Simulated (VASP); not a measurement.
# S (I4/mmm) in VASP: a series of runs, part 2 of 2

VASP 6.6.1. Earlier steps stand in the parts before.

### Step 3. Single point, PBEsol (strain -0.025 along x and y, +0.050 along z)

Input file INCAR:

```
SYSTEM = S
PREC = Accurate
ENCUT = 520
EDIFF = 1E-6
ISMEAR = 0
SIGMA = 0.15
LREAL = .False.
LASPH = .True.
NELM = 60
ALGO = Normal
ISIF = 2
LWAVE = .False.
LCHARG = .True.
GGA = PS
LELF = .True.
LVHAR = .True.
NBANDS = 9
```

Input file KPOINTS:

```
Automatic mesh
0
Gamma
  20 20 20
  0 0 0
```

Input file POSCAR:

```
S
1.0
    0.0000000000      1.9444915854      2.0940678612
    1.9444915854      0.0000000000      2.0940678612
    1.9444915854      1.9444915854      0.0000000000
S
1
Direct
    0.0000000000      0.0000000000      0.0000000000
```

Potentials or basis: VASP PAW PBE potentials, release 64 (S).

Launch:

```sh
cat potpaw_PBE.64/S/POTCAR > POTCAR
mpirun -np 1 vasp_std > vasp.out
```

OUTCAR:

```text
SYSTEM = S
   PREC = Accurate
   ENCUT = 520
   EDIFF = 1E-6
   ISMEAR = 0
   LREAL = .False.
   LASPH = .True.
   NELM = 60
   ISIF = 2
   GGA = PS

 ion  position               nearest neighbor table
   1  0.000  0.000  0.000-

  LATTYP: Found a body centered tetragonal cell.
 ALAT       =     2.7499263720
 C/A-ratio  =     1.5229992210

  Lattice vectors:

 A1 = (  -1.9444915854,   0.0000000000,   2.0940678612)
 A2 = (   1.9444915854,   0.0000000000,   2.0940678612)
 A3 = (   0.0000000000,   1.9444915854,  -2.0940678612)

Analysis of symmetry for initial positions (statically):
=====================================================================
 Subroutine PRICEL returns:
 Original cell was already a primitive cell.

 Routine SETGRP: Setting up the symmetry group for a
 body centered tetragonal supercell.

 Subroutine GETGRP returns: Found 16 space group operations
 (whereof 16 operations were pure point group operations)
 out of a pool of 16 trial point group operations.

The static configuration has the point symmetry D_4h.

Analysis of symmetry for dynamics (positions and initial velocities):
=====================================================================
 Subroutine PRICEL returns:
 Original cell was already a primitive cell.

 Routine SETGRP: Setting up the symmetry group for a
 body centered tetragonal supercell.

 Subroutine GETGRP returns: Found 16 space group operations
 (whereof 16 operations were pure point group operations)
 out of a pool of 16 trial point group operations.

The dynamic configuration has the point symmetry D_4h.

 Subroutine INISYM returns: Found 16 space group operations
 (whereof 16 operations are pure point group operations),
 and found     1 'primitive' translations

[... 113 lines left out ...]
  volume/ion in A,a.u.               =      15.84       106.86
  Fermi-wavevector in a.u.,A,eV,Ry     =   1.184625  2.238617 19.093556  1.403337
  Thomas-Fermi vector in A             =   2.320836
   LORBIT       =      0    0 simple, 1 ext, 2 COOP (PROOUT), +10 PAW based schemes
   GGA     = PS    functional components
   LHFCALC =     F    Hartree Fock is set to
   AEXX    =    0.0000 exact exchange contribution
   IVDW    =     0    specifies the selected vdW correction
   LEPSILON=     F    determine dielectric tensor
   LRPA    =     F    only Hartree local field effects (RPA)
 non-spin polarized calculation
 Gauss-broadening in eV      SIGMA  =   0.15
  energy-cutoff  :      520.00
  volume of cell :       15.84
 maximum number of plane-waves:       443
 NGX is ok and might be reduce to    24

 number of electron       5.9999999 magnetization

 Free energy of the ion-electron system (eV)
  ---------------------------------------------------
  ext. energy  EPLUGINS =         0.00000000
  ---------------------------------------------------
  free energy    TOTEN  =        -3.34150994 eV

  energy without entropy =       -3.33224998  energy(sigma->0) =       -3.33687996

 E-fermi :   7.4246     XC(G=0): -11.3084

 val. band max:        7.4227826805   @ k =   0.3000  -0.0000   0.2500
 cond. band min:       7.4375792056   @ k =  -0.2000   0.1500   0.3500
 fundamental gap:      0.0147965252
 Fermi energy:         7.4245589996

 k-point     1 :       0.0000    0.0000    0.0000
  band No.  band energies     occupation
      1      -9.3323      2.00000
      2      10.5199      0.00000
      3      10.6607      0.00000
      4      10.6607      0.00000
      5      18.8872      0.00000
      6      19.9128      0.00000
      7      19.9128      0.00000
      8      21.5944      0.00000
      9      23.4857      0.00000
[... 265 lines left out ...]
 k-point    24 :      -0.3500    0.0500    0.0000
  band No.  band energies     occupation
      1      -6.3123      2.00000
      2       1.8428      2.00000
      3       8.5240      0.00000
      4      10.0697      0.00000
      5      16.9857      0.00000
      6      18.9542      0.00000
      7      19.9364      0.00000
      8      24.9670      0.00000
      9      26.0228      0.00000

 [... further k-points ...]

------------------------ aborting loop because EDIFF is reached ----------------------------------------

  FORCE on cell =-STRESS in cart. coord.  units (eV):
  Direction    XX          YY          ZZ          XY          YZ          ZX
  --------------------------------------------------------------------------------------
  -------------------------------------------------------------------------------------
  Total       -0.7012415     -0.7012415     -0.0727152      0.0000000     -0.0000000      0.0000000
  in kB      -70.9488438    -70.9488438     -7.3570386      0.0000000     -0.0000000      0.0000000
  external PRESSURE =     -49.7515754 kB  Pullay stress =       0.0000000 kB

 VOLUME and BASIS-vectors are now :
 -----------------------------------------------------------------------------
  energy-cutoff  :      520.00
  volume of cell :       15.84
      direct lattice vectors                 reciprocal lattice vectors
     0.000000000  1.944491585  2.094067861    -0.257136623  0.257136623  0.238769721
     1.944491585  0.000000000  2.094067861     0.257136623 -0.257136623  0.238769721
     1.944491585  1.944491585  0.000000000     0.257136623  0.257136623 -0.238769721

 POSITION                                       TOTAL-FORCE (eV/Angst)
 -----------------------------------------------------------------------------------
      0.00000      0.00000      0.00000         0.000000     -0.000000      0.000000
 -----------------------------------------------------------------------------------
    total drift:                                0.000000     -0.000000     -0.000000

  FREE ENERGIE OF THE ION-ELECTRON SYSTEM (eV)
  ---------------------------------------------------
  free  energy   TOTEN  =        -3.3415099352 eV

  energy  without entropy=       -3.3322499796  energy(sigma->0) =       -3.33687996
```

OSZICAR:

```text
N       E                     dE             d eps       ncg     rms          rms(c)
DAV:   1     0.727538840619E+01    0.72754E+01   -0.28815E+03 11786   0.555E+02
DAV:   2    -0.312204439618E+01   -0.10397E+02   -0.99796E+01 16975   0.759E+01
DAV:   3    -0.334910634808E+01   -0.22706E+00   -0.22407E+00 13461   0.971E+00
DAV:   4    -0.334973149302E+01   -0.62514E-03   -0.62506E-03 16185   0.589E-01
DAV:   5    -0.334973237021E+01   -0.87719E-06   -0.87766E-06 13662   0.185E-02    0.783E+00
DAV:   6    -0.334310969912E+01    0.66227E-02   -0.78425E-03 12502   0.457E-01    0.469E+00
DAV:   7    -0.334165803230E+01    0.14517E-02   -0.11297E-02 12229   0.561E-01    0.198E-01
DAV:   8    -0.334150955604E+01    0.14848E-03   -0.59353E-04 12271   0.129E-01    0.258E-02
DAV:   9    -0.334150993523E+01   -0.37919E-06   -0.43131E-06 13947   0.168E-02
   1 F= -.33415099E+01 E0= -.33368800E+01  d E =-.925996E-02
```

stdout:

```text
POSCAR found type information on POSCAR S
 POSCAR found :  1 types and       1 ions
 scaLAPACK will be used
 -----------------------------------------------------------------------------
|                                                                             |
|                                                                             |
|     You enforced a specific xc type in the INCAR file but a different       |
|     I HOPE YOU KNOW WHAT YOU ARE DOING!                                     |
|                                                                             |
 -----------------------------------------------------------------------------

 LDA part: xc-table for (Slater+PW92), standard interpolation
 POSCAR, INCAR and KPOINTS ok, starting setup
 FFT: planning ... GRIDC
 FFT: planning ... GRID_SOFT
 FFT: planning ... GRID
 WAVECAR not read
 entering main loop
```

Wall time 44 s (1 thread of Intel Xeon Platinum 8259CL at 2.50GHz (Skylake/Cascade Lake), shared host); peak memory 0.19 GiB.

What came out:

```yaml
Free_energy: -3.3415 eV
Pressure: -5.0 GPa
Band_gap_on_the_k_mesh: zero (bands 3 and 4 overlap by 6.01 eV)
```

Caveat: the cell differs from its parent crystal (strain -0.025 along x and y, +0.050 along z); the stress differs along the axes, from -7 to -1 GPa; the PAW data sets were made with another functional, which shifts forces and pressure a little.

### Step 4. Single point, PBEsol (strain +0.000 along x and y, +0.025 along z)

Input file INCAR:

```
PREC = Accurate
ENCUT = 520
EDIFF = 1E-7
ISMEAR = 0
SIGMA = 0.15
LREAL = False
LASPH = True
NELM = 80
ALGO = Normal
ISIF = 2
LWAVE = False
LCHARG = False
GGA = PS
NBANDS = 9
```

Input file KPOINTS:

```
Automatic mesh
0
Gamma
  20 20 20
```

Input file POSCAR:

```
S
1.0
    0.0000000000      1.9943503440      2.0442091026
    1.9943503440      0.0000000000      2.0442091026
    1.9943503440      1.9943503440      0.0000000000
S
1
Direct
    0.0000000000      0.0000000000      0.0000000000
```

Launch:

```sh
cat potpaw_PBE.64/S/POTCAR > POTCAR
mpirun -np 1 vasp_std > vasp.out
```

It took 63 s on 1 thread of Intel Xeon Platinum 8259CL at 2.50GHz (Skylake/Cascade Lake), shared host; peak memory 0.19 GiB.

The run converged. Its results:

```
Free energy            : -3.3124 eV
Pressure               : -6.9 GPa
Band gap on the k mesh : zero (bands 3 and 4 overlap by 5.60 eV)
```

Stress tensor (GPa, compression positive):
```
-7.57  0.00  0.00
 0.00 -7.57  0.00
 0.00  0.00 -5.45
```

Levels at points of the mesh, in eV from the Fermi level:
| k point | band 1 | band 2 | band 3 | band 4 | band 5 | band 6 | band 7 | band 8 |
| --- | --- | --- | --- | --- | --- | --- | --- | --- |
| (0.00, 0.00, 0.00) | -16.47 | 3.06 | 3.09 | 3.09 | 11.88 | 12.21 | 12.21 | 13.80 |
| (0.50, 0.00, 0.00) | -12.50 | -7.24 | 1.66 | 1.99 | 9.25 | 11.12 | 11.56 | 16.84 |
| (0.50, 0.50, 0.00) | -11.13 | -6.39 | -0.61 | -0.61 | 5.56 | 6.07 | 21.80 | 23.06 |
| (0.50, 0.00, 0.50) | -10.82 | -6.20 | -1.03 | -0.80 | 5.22 | 5.87 | 21.67 | 22.67 |

Caveat: the cell differs from its parent crystal (strain +0.000 along x and y, +0.025 along z); the cell stands under tension; the PAW data sets were made with another functional, which shifts forces and pressure a little.

### Step 5. The runs side by side

| cell | gap on the mesh (eV) | pressure (GPa) |
| --- | --- | --- |
| a = 2.821, b = 2.821, c = 2.750 Å, angles 60.8, 60.8, 58.3°, 1 atom | none | -3.1 |
| a = 2.858, b = 2.858, c = 2.750 Å, angles 61.2, 61.2, 57.5°, 1 atom | none | -5.0 |
| a = 2.856, b = 2.856, c = 2.820 Å, angles 60.4, 60.4, 59.2°, 1 atom | none | -6.9 |

Alike in all rows: task single point; level PBEsol; potentials or basis VASP PAW PBE potentials, release 64 (S); no spin polarisation; k mesh 20 × 20 × 20; cutoff (eV) 520; smearing gaussian 0.15 eV.

Caveats: the PAW data sets were made with another functional, which shifts forces and pressure a little; the cell stands under tension (at least some runs); the stress differs along the axes, from -7 to -1 GPa (at least some runs).

Total energies depend on the potentials used, so only differences within one code and one set of settings carry meaning.
